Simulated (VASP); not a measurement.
# InSb3 (P1) in VASP: single point with PBE+D3(BJ)

Aim: the single point of InSb3 with PBE+D3(BJ).

All numbers are computed with VASP 6.6.1; they aren't measurements. Logs are shortened: lines on timing, memory, paths and dates and some standing lists are left out, and cuts for length are marked.

## Step 1: The cell of the first run

The typed cell holds 4 atoms: a = 4.317 Å, b = 6.157 Å, c = 4.302 Å, α = 89.91°, β = 90.05°, γ = 90.82°.

## Step 2: Single point, PBE+D3(BJ)

Input file INCAR:

```
ALGO = Normal
EDIFF = 1E-6
ENCUT = 500
GGA = PE
GGA_COMPAT = False
ISIF = 2
ISMEAR = 0
IVDW = 12
LASPH = True
LCHARG = True
LELF = True
LREAL = False
LVHAR = True
LWAVE = False
NBANDS = 22
NELM = 120
PREC = Accurate
SIGMA = 0.15
```

Input file KPOINTS:

```
k-points
0
Gamma
  8 8 8
```

Input file POSCAR:

```
InSb3
1.0
    4.3165062571     -0.0362427021     -0.0018319488
   -0.0362427021      6.1569862298      0.0038837908
   -0.0018319488      0.0038837908      4.3018338418
In Sb
1 3
Direct
   -0.0081909710      0.0048610371      0.2508663069
    0.4966490889     -0.0137646297      0.7503024160
    0.0234824200      0.4939366537      0.2480095134
    0.4880594621      0.5149669389     -0.2491782363
```

Potentials or basis: VASP PAW PBE potentials, release 64 (In_d, Sb).

On the command line:

```console
> cat potpaw_PBE.64/In_d/POTCAR potpaw_PBE.64/Sb/POTCAR > POTCAR
> mpirun -np 1 vasp_std > vasp.out
```

OUTCAR:

```text
EDIFF = 1E-6
   ENCUT = 500
   GGA = PE
   ISIF = 2
   ISMEAR = 0
   IVDW = 12
   LASPH = True
   LREAL = False
   NELM = 120
   PREC = Accurate
 IVDW          = 12

 ion  position               nearest neighbor table
   1  0.992  0.005  0.251-   3 3.01   2 3.03   2 3.03   2 3.06   2 3.07   3 3.15
   2  0.497  0.986  0.750-   4 2.90   1 3.03   1 3.03   1 3.06   1 3.07   4 3.26
   3  0.023  0.494  0.248-   4 2.93   4 2.95   1 3.01   1 3.15   4 3.15   4 3.17
   4  0.488  0.515  0.751-   2 2.90   3 2.93   3 2.95   3 3.15   3 3.17   2 3.26

  LATTYP: Found a triclinic cell.
 ALAT       =     6.1570941240
 B/A-ratio  =     1.2130526826
 C/A-ratio  =     0.6986795879
 COS(alpha) =     0.0007705331
 COS(beta)  =     0.0015360953
 COS(gamma) =     0.8161120387

  Lattice vectors:

 A1 = (   0.0362427021,  -6.1569862298,  -0.0038837908)
 A2 = (  -4.2802635550,  -6.1207435277,  -0.0020518420)
 A3 = (   0.0018319488,  -0.0038837908,  -4.3018338418)

Analysis of symmetry for initial positions (statically):
=====================================================================
 Subroutine PRICEL returns:
 Original cell was already a primitive cell.

 Routine SETGRP: Setting up the symmetry group for a
 triclinic supercell.

 Subroutine GETGRP returns: Found  1 space group operations
 (whereof  1 operations were pure point group operations)
 out of a pool of  2 trial point group operations.

The static configuration has the point symmetry C_1 .

Analysis of symmetry for dynamics (positions and initial velocities):
=====================================================================
 Subroutine PRICEL returns:
 Original cell was already a primitive cell.

 Routine SETGRP: Setting up the symmetry group for a
 triclinic supercell.

 Subroutine GETGRP returns: Found  1 space group operations
 (whereof  1 operations were pure point group operations)
 out of a pool of  2 trial point group operations.

The dynamic configuration has the point symmetry C_1 .

 Subroutine INISYM returns: Found  1 space group operations
 (whereof  1 operations are pure point group operations),
 and found     1 'primitive' translations

----------------------------------------------------------------------------------------

                                     Primitive cell

  volume of cell :     114.3227

  direct lattice vectors                    reciprocal lattice vectors
     4.316506257 -0.036242702 -0.001831949     0.231680332  0.001363710  0.000097431
    -0.036242702  6.156986230  0.003883791     0.001363710  0.162425244 -0.000146060
    -0.001831949  0.003883791  4.301833842     0.000097431 -0.000146060  0.232459175

  length of vectors
     4.316658796  6.157094124  4.301835985     0.231684366  0.162431035  0.232459241

  position of ions in fractional coordinates (direct lattice)
     0.991809029  0.004861037  0.250866307
     0.496649089  0.986235370  0.750302416
     0.023482420  0.493936654  0.248009513
     0.488059462  0.514966939  0.750821764

  ion indices of the primitive-cell ions
   primitive index   ion index
                 1           1
                 2           2
                 3           3
                 4           4

----------------------------------------------------------------------------------------

 KPOINTS: k-points

Automatic generation of k-mesh.
 Grid dimensions read from file:
 generate k-points for:    8    8    8

 Generating k-lattice:

  Cartesian coordinates                     Fractional coordinates (reciprocal lattice)
     0.028960042  0.000170464  0.000012179     0.125000000 -0.000000000  0.000000000
     0.000170464  0.020303156 -0.000018258    -0.000000000  0.125000000 -0.000000000
     0.000012179 -0.000018258  0.029057397     0.000000000 -0.000000000  0.125000000

  Length of vectors
     0.028960546  0.020303879  0.029057405

  Shift w.r.t. Gamma in fractional coordinates (k-lattice)
     0.000000000  0.000000000  0.000000000

 Subroutine IBZKPT returns following result:
 ===========================================

 Found    260 irreducible k-points:

 Following reciprocal coordinates:
            Coordinates               Weight
  0.000000  0.000000  0.000000      1.000000
  0.125000  0.000000  0.000000      2.000000
  0.250000  0.000000  0.000000      2.000000
  0.375000 -0.000000  0.000000      2.000000
  0.500000  0.000000  0.000000      1.000000
 -0.000000  0.125000 -0.000000      2.000000
[... 16 lines left out ...]
  0.125000  0.375000 -0.000000      2.000000
  0.250000  0.375000 -0.000000      2.000000
 [... further k-points ...]
   k-points           NKPTS =    260   k-points in BZ     NKDIM =    260   number of bands    NBANDS=     22
   number of dos      NEDOS =    301   number of ions     NIONS =      4
   total plane-waves  NPLWV =  49152
   dimension x,y,z NGX =    32 NGY =   48 NGZ =   32
   dimension x,y,z NGXF=    64 NGYF=   96 NGZF=   64
   ions per type =               1   3
   NGX,Y,Z   is equivalent  to a cutoff of  12.32, 12.96, 12.37 a.u.
   NGXF,Y,Z  is equivalent  to a cutoff of  24.65, 25.92, 24.73 a.u.
 SYSTEM =  unknown system
   PREC   = accura    normal or accurate (medium, high low for compatibility)
   ISTART =      0    job   : 0-new  1-cont  2-samecut
   ICHARG =      2    charge: 1-file 2-atom 10-const
   ISPIN  =      1    spin polarized calculation?
   LNONCOLLINEAR =      F non collinear calculations
   LSORBIT =      F    spin-orbit coupling
   LASPH  =      T    aspherical Exc in radial PAW
   ENCUT  =  500.0 eV  36.75 Ry    6.06 a.u.   7.87 11.23  7.84*2*pi/ulx,y,z
   NELM   =    120;   NELMIN=  2; NELMDL= -5     # of ELM steps
   EDIFF  = 0.1E-05   stopping-criterion for ELM
   LREAL  =      F    real-space projection
   EDIFFG = 0.1E-04   stopping-criterion for IOM
   NSW    =      0    number of steps for IOM
   IBRION =     -1    ionic relax: 0-MD 1-quasi-New 2-CG
   NFREE  =      0    steps in history (QN), initial steepest desc. (CG)
   ISIF   =      2    stress and relaxation
   ISYM   =      2    0-nonsym 1-usesym 2-fastsym
   POTIM  = 0.5000    time-step for ionic-motion
   TEBEG  =    0.0;   TEEND  =   0.0 temperature during run
   PSTRESS=    0.0 pullay stress
   NELECT =      28.0000    total number of electrons
   NUPDOWN=      -1.0000    fix difference up-down
   EMIN   =  10.00;   EMAX   =-10.00  energy-range for DOS
   EFERMI =   0.00;   METHOD = LEGACY
   ISMEAR =     0;   SIGMA  =   0.15  broadening in eV -4-tet -1-fermi 0-gaus
   EFERMI_NEDOS =   21; number of points for ismear=-14 and -15
   IALGO  =     38    algorithm
   IMIX   =      4    mixing-type and parameters
     AMIX     =   0.40;   BMIX     =  1.00
     AMIX_MAG =   1.60;   BMIX_MAG =  1.00
  volume/ion in A,a.u.               =      28.58       192.87
  Fermi-wavevector in a.u.,A,eV,Ry     =   1.024275  1.935600 14.274415  1.049140
  Thomas-Fermi vector in A             =   2.158054
   LORBIT       =      0    0 simple, 1 ext, 2 COOP (PROOUT), +10 PAW based schemes
   GGA     = PE    functional components
   LHFCALC =     F    Hartree Fock is set to
   AEXX    =    0.0000 exact exchange contribution
   IVDW    =    12    specifies the selected vdW correction
   LEPSILON=     F    determine dielectric tensor
   LRPA    =     F    only Hartree local field effects (RPA)
 non-spin polarized calculation
 Gauss-broadening in eV      SIGMA  =   0.15
  energy-cutoff  :      500.00
  volume of cell :      114.32
 maximum number of plane-waves:      2936
   NGX = 15   NGY = 23   NGZ = 15

 number of electron      28.0000007 magnetization

 Free energy of the ion-electron system (eV)
  ---------------------------------------------------
  ext. energy  EPLUGINS =         0.00000000
  ---------------------------------------------------
  free energy    TOTEN  =       -14.88242690 eV

  energy without entropy =      -14.86586971  energy(sigma->0) =      -14.87414831

 E-fermi :   7.2009     XC(G=0):  -9.7813

 val. band max:        7.1978578808   @ k =   0.5000   0.5000  -0.0000
 cond. band min:       7.2035164036   @ k =   0.1250   0.3750   0.3750
 fundamental gap:      0.0056585228
 Fermi energy:         7.2008832919

 k-point     1 :       0.0000    0.0000    0.0000
  band No.  band energies     occupation
      1      -7.3216      2.00000
      2      -7.2431      2.00000
      3      -7.2351      2.00000
      4      -7.2045      2.00000
      5      -7.2041      2.00000
      6      -4.9223      2.00000
[... 14 lines left out ...]
     21      12.7967      0.00000
     22      12.8277      0.00000

 k-point     2 :       0.1250    0.0000    0.0000
  band No.  band energies     occupation
      1      -7.3171      2.00000
      2      -7.2485      2.00000
      3      -7.2314      2.00000
      4      -7.2067      2.00000
      5      -7.2040      2.00000
      6      -4.8077      2.00000
[... 14 lines left out ...]
     21      12.8150      0.00000
     22      13.1625      0.00000

 k-point     3 :       0.2500    0.0000    0.0000
  band No.  band energies     occupation
      1      -7.3069      2.00000
      2      -7.2614      2.00000
      3      -7.2217      2.00000
      4      -7.2121      2.00000
      5      -7.2037      2.00000
      6      -4.4709      2.00000
[... 14 lines left out ...]
     21      12.4284      0.00000
     22      12.9806      0.00000
[... 476 lines left out ...]
 k-point    23 :       0.1250    0.3750   -0.0000
  band No.  band energies     occupation
      1      -7.3066      2.00000
      2      -7.2485      2.00000
      3      -7.2313      2.00000
      4      -7.2083      2.00000
      5      -7.2052      2.00000
      6      -4.4815      2.00000
[... 14 lines left out ...]
     21      12.7106      0.00000
     22      13.1144      0.00000

 k-point    24 :       0.2500    0.3750   -0.0000
  band No.  band energies     occupation
      1      -7.2962      2.00000
      2      -7.2614      2.00000
      3      -7.2214      2.00000
      4      -7.2143      2.00000
      5      -7.2048      2.00000
      6      -4.1371      2.00000
[... 14 lines left out ...]
     21      12.1820      0.00000
     22      12.4121      0.00000

 [... further k-points ...]

------------------------ aborting loop because EDIFF is reached ----------------------------------------

 Edisp (eV)   -1.79714

 E8    (eV) :    -0.8524

  FORCE on cell =-STRESS in cart. coord.  units (eV):
  Direction    XX          YY          ZZ          XY          YZ          ZX
  --------------------------------------------------------------------------------------
  -------------------------------------------------------------------------------------
  Total      -0.00981     0.04942     0.00580     0.00374    -0.00440    -0.00588
  in kB      -0.13753     0.69265     0.08123     0.05246    -0.06166    -0.08242
  external pressure =        0.21 kB  Pullay stress =        0.00 kB

 VOLUME and BASIS-vectors are now :
 -----------------------------------------------------------------------------
  energy-cutoff  :      500.00
  volume of cell :      114.32
      direct lattice vectors                 reciprocal lattice vectors
     4.316506257 -0.036242702 -0.001831949     0.231680332  0.001363710  0.000097431
    -0.036242702  6.156986230  0.003883791     0.001363710  0.162425244 -0.000146060
    -0.001831949  0.003883791  4.301833842     0.000097431 -0.000146060  0.232459175

 POSITION                                       TOTAL-FORCE (eV/Angst)
 -----------------------------------------------------------------------------------
      4.28051     -0.00504      1.07739        -0.001623     -0.001548     -0.001186
      2.10667      6.05715      3.23060         0.001431      0.017539      0.000510
      0.08301      3.04127      1.06877        -0.018268      0.000095      0.004423
      2.08667      3.15587      3.23102         0.018460     -0.016085     -0.003748
 -----------------------------------------------------------------------------------
    total drift:                                0.000173     -0.000209     -0.000058

  FREE ENERGIE OF THE ION-ELECTRON SYSTEM (eV)
  ---------------------------------------------------
  free  energy   TOTEN  =       -16.6795626004 eV

  energy  without entropy=      -16.6630054103  energy(sigma->0) =      -16.67128401
```

Wall time 4.2 min (1 thread of Oxide Virtual Turin-like, shared host); peak memory 0.62 GiB.

Results:

| Property | Result |
| --- | --- |
| Free energy | -16.6796 eV |
| Pressure | 0.0 GPa |
| Largest force | 0.025 eV/Å |
| Band gap on the k mesh | zero (bands 14 and 15 overlap by 2.54 eV) |
| Dispersion energy per atom | -0.449 eV |

Forces in eV/Å, atoms in the order of the input:
```
In  -0.002 -0.002 -0.001
Sb   0.001  0.018  0.001
Sb  -0.018  0.000  0.004
Sb   0.018 -0.016 -0.004
```

Caveat: spin-orbit coupling is left out, which moves the levels of the heavy elements.
